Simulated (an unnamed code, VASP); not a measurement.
# Two plane-wave programs on Sc

```
Sc
1.0
     3.28219    0.00000    0.00000
    -1.64109    2.84246    0.00000
     0.00000    0.00000   10.71962
Sc
4
Direct
  0.00000 0.00000 0.00000
  0.00000 0.00000 0.50000
  0.33333 0.66667 0.25000
  0.66667 0.33333 0.75000
```

Alike in both runs: task relaxation of cell and atoms; functional RPBE; k mesh 11 × 11 × 3; occupations fermi-dirac, width 0.1 eV; no spin polarisation.

|  | VASP | unnamed code |
| --- | --- | --- |
| version | VASP 6.6.1 | unnamed code |
| potentials or method | VASP PAW PBE potentials, release 64 (Sc_sv) | plane waves (420 eV) with PAW, scalar-relativistic |
| plane-wave cutoff (eV) | 600 | 420 |
| valence electrons in the cell | 44 | 44 |

VASP gave:

| Quantity | Value |
| --- | --- |
| relaxed volume (Å³/atom) | 25.78 |
| relaxed length of the cell vector where the two differ most in proportion (Å) | 10.679 |

Q: Which values does the unnamed code return?

A: Relaxed volume (Å³/atom): 25.74; relaxed length of the cell vector where the two differ most in proportion (Å): 10.668.

VASP's potentials were made for PBE, not for RPBE.
